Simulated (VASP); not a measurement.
# HfH2 (I4/mmm) in VASP: notebook, part 2 of 2

VASP 6.6.1.

## Step 4: Electric field gradients, LDA (8.88 Å³/atom)

This run uses another cell than the first one, of 8.88 Å³/atom.

The input, INCAR:

```
PREC     = Accurate       # precision mode
ENCUT    = 520            # plane-wave cutoff, eV
EDIFF    = 1E-8           # SCF threshold, eV
ISMEAR   = -1             # smearing method
SIGMA    = 0.03           # smearing width, eV
LREAL    = False          # projectors in reciprocal space
LASPH    = True           # aspherical terms in the spheres
NELM     = 60             # most SCF steps
ALGO     = Normal         # electronic algorithm
ISIF     = 2              # what is computed and relaxed
LWAVE    = False          # write WAVECAR
LCHARG   = False          # write CHGCAR
LEFG     = True         
NBANDS   = 13             # bands
```

The input, KPOINTS:

```
Automatic mesh
0
Gamma
  12 12 12
```

The input, POSCAR:

```
HfH2
1.0
   -1.7447774511      1.7447774511      2.1877442393
    1.7447774511     -1.7447774511      2.1877442393
    1.7447774511      1.7447774511     -2.1877442393
Hf H
1 2
Direct
    0.0000000000      0.0000000000      0.0000000000
    0.7500000000      0.2500000000      0.5000000000
    0.2500000000      0.7500000000      0.5000000000
```

Potentials or basis: VASP PAW LDA potentials, release 64 (Hf_pv, H).

Run with:

```bash
$ cat potpaw_LDA.64/Hf_pv/POTCAR potpaw_LDA.64/H/POTCAR > POTCAR
$ mpirun -np 1 vasp_std > vasp.out
```

OUTCAR:

```text
PREC = Accurate
   ENCUT = 520
   EDIFF = 1E-8
   ISMEAR = -1
   LREAL = False
   LASPH = True
   NELM = 60
   ISIF = 2

 ion  position               nearest neighbor table
   1  0.000  0.000  0.000-   2 2.06   3 2.06   2 2.06   3 2.06   2 2.06   3 2.06   2 2.06   3 2.06

   2  0.750  0.250  0.500-   1 2.06   1 2.06   1 2.06   1 2.06
   3  0.250  0.750  0.500-   1 2.06   1 2.06   1 2.06   1 2.06

  LATTYP: Found a body centered tetragonal cell.
 ALAT       =     3.4895549022
 C/A-ratio  =     1.2538815411

  Lattice vectors:

[... 604 lines left out ...]
  energy  without entropy=      -19.4390345258  energy(sigma->0) =      -19.44000029

 Electric field gradients (V/A^2)
---------------------------------------------------------------------
 ion       V_xx      V_yy      V_zz      V_xy      V_xz      V_yz
---------------------------------------------------------------------
   1      13.092    13.092   -26.184    -0.000    -0.000    -0.000
   2       0.045     0.045    -0.090    -0.000    -0.000    -0.000
   3       0.045     0.045    -0.090    -0.000    -0.000    -0.000
---------------------------------------------------------------------

 Electric field gradients after diagonalization (V/A^2)
 (convention: |V_zz| > |V_xx| > |V_yy|)
----------------------------------------------------------------------
 ion       V_xx      V_yy      V_zz     asymmetry (V_yy - V_xx)/ V_zz
----------------------------------------------------------------------
   1      13.092    13.092   -26.184       0.000
   2       0.045     0.044    -0.090       0.007
   3       0.045     0.044    -0.090       0.007
----------------------------------------------------------------------

           NMR quadrupolar parameters

 Cq : quadrupolar parameter    Cq=e*Q*V_zz/h
 eta: asymmetry parameters     (V_yy - V_xx)/ V_zz
 Q  : nuclear electric quadrupole moment in mb (millibarn)
----------------------------------------------------------------------
 ion       Cq(MHz)       eta       Q (mb)
----------------------------------------------------------------------
   1      -0.063       0.000       1.000
   2      -0.000       0.007       1.000
   3      -0.000       0.007       1.000
----------------------------------------------------------------------
```

OSZICAR:

```text
N       E                     dE             d eps       ncg     rms          rms(c)
DAV:   1     0.143512396728E+02    0.14351E+02   -0.64288E+03  4262   0.857E+02
DAV:   2    -0.198196792060E+02   -0.34171E+02   -0.32953E+02  5220   0.180E+02
DAV:   3    -0.206503703122E+02   -0.83069E+00   -0.82716E+00  5394   0.196E+01
DAV:   4    -0.206539304942E+02   -0.35602E-02   -0.35597E-02  4755   0.156E+00
DAV:   5    -0.206539536527E+02   -0.23159E-04   -0.23158E-04  5409   0.107E-01    0.468E+01
DAV:   6    -0.196678089221E+02    0.98614E+00   -0.64022E-01  4593   0.616E+00    0.297E+01
DAV:   7    -0.194829054320E+02    0.18490E+00   -0.85223E-01  4738   0.684E+00    0.526E+00
DAV:   8    -0.194435271661E+02    0.39378E-01   -0.16452E-01  4488   0.321E+00    0.215E+00
DAV:   9    -0.194410478176E+02    0.24793E-02   -0.93377E-03  5028   0.778E-01    0.575E-01
DAV:  10    -0.194409690454E+02    0.78772E-04   -0.12494E-03  5123   0.248E-01    0.196E-01
DAV:  11    -0.194409678743E+02    0.11711E-05   -0.23069E-05  5044   0.384E-02    0.940E-02
DAV:  12    -0.194409668113E+02    0.10630E-05   -0.92593E-07  5069   0.739E-03    0.475E-02
DAV:  13    -0.194409660437E+02    0.76759E-06   -0.18836E-06  4823   0.107E-02    0.689E-04
DAV:  14    -0.194409660503E+02   -0.66020E-08   -0.61154E-08  5228   0.209E-03
   1 F= -.19440966E+02 E0= -.19440000E+02  d E =-.193152E-02
```

stdout:

```text
POSCAR found type information on POSCAR HfH
 POSCAR found :  2 types and       3 ions
 scaLAPACK will be used
 LDA part: xc-table for (Slater(with rela. corr.)+CA(PZ))
 , standard interpolation
 POSCAR, INCAR and KPOINTS ok, starting setup
 FFT: planning ... GRIDC
 FFT: planning ... GRID_SOFT
 FFT: planning ... GRID
 WAVECAR not read
 entering main loop
ion   1

ion   2

ion   3
```

It took 37 s on 1 thread of Intel Xeon Platinum 8488C (Sapphire Rapids), shared host; peak memory 0.19 GiB.

What came out:

| Quantity | Value |
| --- | --- |
| Free energy | -19.4410 eV |
| Pressure | -9.8 GPa |
| Band gap on the k mesh | zero (bands 6 and 7 overlap by 1.06 eV) |
| Largest electric field gradient by atom | Hf -26.2; H -0.1 V/Å² |

Stress tensor (GPa, compression positive):
```
 -9.52   0.00   0.00
  0.00  -9.52   0.00
  0.00   0.00 -10.39
```

Electric field gradients, principal values (V/Å²):
```
atom   least  middle  greatest (by size)
1 Hf  13.092  13.092             -26.184
 2 H   0.044   0.045              -0.090
 3 H   0.044   0.045              -0.090
```

Caveat: the cell stands under tension; without QUAD_EFG the Cq values of the log hold for a quadrupole moment of 1 mb, not for the nuclei; spin-orbit coupling is left out, which moves the levels of the heavy elements.

## Step 5: Electric field gradients, LDA (8.88 Å³/atom)

This run uses another cell than the first one, of 8.88 Å³/atom.

The input, INCAR:

```
  ALGO = Normal
  EDIFF = 1E-8
  ENCUT = 520
  GGA = CA
  ISIF = 2
  ISMEAR = -1
  LASPH = True
  LCHARG = False
  LEFG = True
  LREAL = False
  LWAVE = False
  NBANDS = 13
  NELM = 100
  PREC = Accurate
  SIGMA = 0.03
```

The input, KPOINTS:

```
k-points
0
Gamma
  12 12 12
```

POSCAR is that of step 4.

Potentials or basis: VASP PAW LDA potentials, release 64 (Hf_pv, H).

Run with:

```bash
$ cat potpaw_LDA.64/Hf_pv/POTCAR potpaw_LDA.64/H/POTCAR > POTCAR
$ mpirun -np 1 vasp_std > vasp.out
```

OUTCAR:

```text
EDIFF = 1E-8
   ENCUT = 520
   GGA = CA
   ISIF = 2
   ISMEAR = -1
   LASPH = True
   LREAL = False
   NELM = 100
   PREC = Accurate

 ion  position               nearest neighbor table
   1  0.000  0.000  0.000-   2 2.06   3 2.06   2 2.06   3 2.06   2 2.06   3 2.06   2 2.06   3 2.06

   2  0.750  0.250  0.500-   1 2.06   1 2.06   1 2.06   1 2.06
   3  0.250  0.750  0.500-   1 2.06   1 2.06   1 2.06   1 2.06

  LATTYP: Found a body centered tetragonal cell.
 ALAT       =     3.4895549022
 C/A-ratio  =     1.2538815411

  Lattice vectors:

 A1 = (  -1.7447774511,   1.7447774511,   2.1877442393)
 A2 = (   1.7447774511,  -1.7447774511,   2.1877442393)
 A3 = (   1.7447774511,   1.7447774511,  -2.1877442393)

Analysis of symmetry for initial positions (statically):
=====================================================================
 Subroutine PRICEL returns:
 Original cell was already a primitive cell.

 Routine SETGRP: Setting up the symmetry group for a
 body centered tetragonal supercell.

 Subroutine GETGRP returns: Found 16 space group operations
 (whereof 16 operations were pure point group operations)
 out of a pool of 16 trial point group operations.

The static configuration has the point symmetry D_4h.

Analysis of symmetry for dynamics (positions and initial velocities):
=====================================================================
 Subroutine PRICEL returns:
 Original cell was already a primitive cell.

 Routine SETGRP: Setting up the symmetry group for a
 body centered tetragonal supercell.

 Subroutine GETGRP returns: Found 16 space group operations
 (whereof 16 operations were pure point group operations)
[... 541 lines left out ...]
     13      16.6501      0.00000

 [... further k-points ...]

------------------------ aborting loop because EDIFF is reached ----------------------------------------

  FORCE on cell =-STRESS in cart. coord.  units (eV):
  Direction    XX          YY          ZZ          XY          YZ          ZX
  --------------------------------------------------------------------------------------
  -------------------------------------------------------------------------------------
  Total       -1.5822991     -1.5822991     -1.7280050      0.0000000      0.0000000      0.0000000
  in kB      -95.1617796    -95.1617796   -103.9247443      0.0000000      0.0000000      0.0000000
  external PRESSURE =     -98.0827678 kB  Pullay stress =       0.0000000 kB

 VOLUME and BASIS-vectors are now :
 -----------------------------------------------------------------------------
  energy-cutoff  :      520.00
  volume of cell :       26.64
      direct lattice vectors                 reciprocal lattice vectors
    -1.744777451  1.744777451  2.187744239     0.000000000  0.286569499  0.228545911
     1.744777451 -1.744777451  2.187744239     0.286569499  0.000000000  0.228545911
     1.744777451  1.744777451 -2.187744239     0.286569499  0.286569499  0.000000000

 POSITION                                       TOTAL-FORCE (eV/Angst)
 -----------------------------------------------------------------------------------
      0.00000      0.00000      0.00000        -0.000000     -0.000000      0.000000
      0.00000      1.74478      1.09387         0.000000      0.000000     -0.000000
      1.74478      0.00000      1.09387        -0.000000     -0.000000      0.000000
 -----------------------------------------------------------------------------------
    total drift:                               -0.000000     -0.000000      0.000000

  FREE ENERGIE OF THE ION-ELECTRON SYSTEM (eV)
  ---------------------------------------------------
  free  energy   TOTEN  =       -19.4409660503 eV

  energy  without entropy=      -19.4390345258  energy(sigma->0) =      -19.44000029

 Electric field gradients (V/A^2)
---------------------------------------------------------------------
 ion       V_xx      V_yy      V_zz      V_xy      V_xz      V_yz
---------------------------------------------------------------------
   1      13.092    13.092   -26.184    -0.000    -0.000    -0.000
   2       0.045     0.045    -0.090    -0.000    -0.000    -0.000
   3       0.045     0.045    -0.090    -0.000    -0.000    -0.000
---------------------------------------------------------------------

 Electric field gradients after diagonalization (V/A^2)
 (convention: |V_zz| > |V_xx| > |V_yy|)
----------------------------------------------------------------------
 ion       V_xx      V_yy      V_zz     asymmetry (V_yy - V_xx)/ V_zz
----------------------------------------------------------------------
   1      13.092    13.092   -26.184       0.000
   2       0.045     0.044    -0.090       0.007
   3       0.045     0.044    -0.090       0.007
----------------------------------------------------------------------

           NMR quadrupolar parameters

 Cq : quadrupolar parameter    Cq=e*Q*V_zz/h
 eta: asymmetry parameters     (V_yy - V_xx)/ V_zz
 Q  : nuclear electric quadrupole moment in mb (millibarn)
----------------------------------------------------------------------
 ion       Cq(MHz)       eta       Q (mb)
----------------------------------------------------------------------
   1      -0.063       0.000       1.000
   2      -0.000       0.007       1.000
   3      -0.000       0.007       1.000
----------------------------------------------------------------------
```

It took 34 s on 1 thread of Intel Xeon Platinum 8488C (Sapphire Rapids), shared host; peak memory 0.19 GiB.

What came out:

```yaml
Free_energy: -19.4410 eV
Pressure: -9.8 GPa
Band_gap_on_the_k_mesh: zero (bands 6 and 7 overlap by 1.06 eV)
Largest_electric_field_gradient_by_atom: Hf -26.2; H -0.1 V/Å²
```

Stress tensor (GPa, compression positive):
```
 -9.52   0.00   0.00
  0.00  -9.52   0.00
  0.00   0.00 -10.39
```

Electric field gradients, principal values (V/Å²):
| atom | least | middle | greatest (by size) |
| --- | --- | --- | --- |
| 1 Hf | 13.092 | 13.092 | -26.184 |
| 2 H | 0.044 | 0.045 | -0.090 |
| 3 H | 0.044 | 0.045 | -0.090 |

Caveat: the cell stands under tension; without QUAD_EFG the Cq values of the log hold for a quadrupole moment of 1 mb, not for the nuclei; spin-orbit coupling is left out, which moves the levels of the heavy elements.

## Step 6: Electric field gradients, LDA (9.14 Å³/atom)

This run uses another cell than the first one, of 9.14 Å³/atom.

The input, INCAR:

```
PREC     = Accurate       # precision mode
ENCUT    = 520            # plane-wave cutoff, eV
EDIFF    = 1E-8           # SCF threshold, eV
ISMEAR   = -1             # smearing method
SIGMA    = 0.03           # smearing width, eV
LREAL    = False          # projectors in reciprocal space
LASPH    = True           # aspherical terms in the spheres
NELM     = 60             # most SCF steps
ALGO     = Normal         # electronic algorithm
ISIF     = 2              # what is computed and relaxed
LWAVE    = False          # write WAVECAR
LCHARG   = False          # write CHGCAR
LEFG     = True         
NBANDS   = 13             # bands
```

The input, KPOINTS:

```
Automatic mesh
0
Gamma
  12 12 12
```

The input, POSCAR:

```
HfH2
1.0
   -1.7618842032      1.7618842032      2.2091940800
    1.7618842032     -1.7618842032      2.2091940800
    1.7618842032      1.7618842032     -2.2091940800
Hf H
1 2
Direct
    0.0000000000      0.0000000000      0.0000000000
    0.7500000000      0.2500000000      0.5000000000
    0.2500000000      0.7500000000      0.5000000000
```

Potentials or basis: VASP PAW LDA potentials, release 64 (Hf_pv, H).

Run with:

```bash
$ cat potpaw_LDA.64/Hf_pv/POTCAR potpaw_LDA.64/H/POTCAR > POTCAR
$ mpirun -np 1 vasp_std > vasp.out
```

OUTCAR:

```text
PREC = Accurate
   ENCUT = 520
   EDIFF = 1E-8
   ISMEAR = -1
   LREAL = False
   LASPH = True
   NELM = 60
   ISIF = 2

 ion  position               nearest neighbor table
   1  0.000  0.000  0.000-   2 2.08   3 2.08   2 2.08   3 2.08   2 2.08   3 2.08   2 2.08   3 2.08

   2  0.750  0.250  0.500-   1 2.08   1 2.08   1 2.08   1 2.08
   3  0.250  0.750  0.500-   1 2.08   1 2.08   1 2.08   1 2.08

  LATTYP: Found a body centered tetragonal cell.
 ALAT       =     3.5237684064
 C/A-ratio  =     1.2538815411

  Lattice vectors:

 A1 = (  -1.7618842032,   1.7618842032,   2.2091940800)
 A2 = (   1.7618842032,  -1.7618842032,   2.2091940800)
 A3 = (   1.7618842032,   1.7618842032,  -2.2091940800)

Analysis of symmetry for initial positions (statically):
=====================================================================
 Subroutine PRICEL returns:
 Original cell was already a primitive cell.

[... 581 lines left out ...]
     1.761884203  1.761884203 -2.209194080     0.283787095  0.283787095  0.000000000

 POSITION                                       TOTAL-FORCE (eV/Angst)
 -----------------------------------------------------------------------------------
      0.00000      0.00000      0.00000         0.000000      0.000000     -0.000000
      0.00000      1.76188      1.10460        -0.000000      0.000000      0.000000
      1.76188      0.00000      1.10460         0.000000     -0.000000     -0.000000
 -----------------------------------------------------------------------------------
    total drift:                               -0.000000     -0.000000      0.000000

  FREE ENERGIE OF THE ION-ELECTRON SYSTEM (eV)
  ---------------------------------------------------
  free  energy   TOTEN  =       -19.3845538690 eV

  energy  without entropy=      -19.3825749583  energy(sigma->0) =      -19.38356441

 Electric field gradients (V/A^2)
---------------------------------------------------------------------
 ion       V_xx      V_yy      V_zz      V_xy      V_xz      V_yz
---------------------------------------------------------------------
   1      12.763    12.763   -25.526     0.000     0.000     0.000
   2       0.025     0.025    -0.050    -0.001    -0.001    -0.001
   3       0.025     0.025    -0.050    -0.001    -0.001    -0.001
---------------------------------------------------------------------

 Electric field gradients after diagonalization (V/A^2)
 (convention: |V_zz| > |V_xx| > |V_yy|)
----------------------------------------------------------------------
 ion       V_xx      V_yy      V_zz     asymmetry (V_yy - V_xx)/ V_zz
----------------------------------------------------------------------
   1      12.763    12.763   -25.526       0.000
   2       0.025     0.024    -0.050       0.023
   3       0.025     0.024    -0.050       0.023
----------------------------------------------------------------------

           NMR quadrupolar parameters

 Cq : quadrupolar parameter    Cq=e*Q*V_zz/h
 eta: asymmetry parameters     (V_yy - V_xx)/ V_zz
 Q  : nuclear electric quadrupole moment in mb (millibarn)
----------------------------------------------------------------------
 ion       Cq(MHz)       eta       Q (mb)
----------------------------------------------------------------------
   1      -0.062       0.000       1.000
   2      -0.000       0.023       1.000
   3      -0.000       0.023       1.000
----------------------------------------------------------------------
```

Wall time 35 s (1 thread of Intel Xeon Platinum 8488C (Sapphire Rapids), shared host); peak memory 0.18 GiB.

What came out:

```yaml
Free_energy: -19.3846 eV
Pressure: -13.3 GPa
Band_gap_on_the_k_mesh: zero (bands 6 and 7 overlap by 1.04 eV)
Largest_electric_field_gradient_by_atom: Hf -25.5; H -0.1 V/Å²
```

Electric field gradients, principal values (V/Å²):
```tsv
atom	least	middle	greatest (by size)
1 Hf	12.763	12.763	-25.526
2 H	0.024	0.025	-0.050
3 H	0.024	0.025	-0.050
```

Caveat: the cell stands under tension; without QUAD_EFG the Cq values of the log hold for a quadrupole moment of 1 mb, not for the nuclei; spin-orbit coupling is left out, which moves the levels of the heavy elements.

## Step 7: Summary

| cell | gap on the mesh (eV) | pressure (GPa) |
| --- | --- | --- |
| a = 3.265 Å, angles 116.1, 116.1, 96.9°, 3 atoms | none | -5.7 |
| a = 3.298 Å, angles 116.1, 116.1, 96.9°, 3 atoms | none | -9.8 |
| a = 3.330 Å, angles 116.1, 116.1, 96.9°, 3 atoms | none | -13.3 |

Alike in all rows: task electric field gradients; level LDA; potentials or basis VASP PAW LDA potentials, release 64 (Hf_pv, H); no spin polarisation; k mesh 12 × 12 × 12; cutoff (eV) 520; smearing fermi-dirac 0.03 eV.

Caveats: the cell stands under tension; spin-orbit coupling is left out, which moves the levels of the heavy elements.

Absolute energies hang on the potentials; compare differences alone.
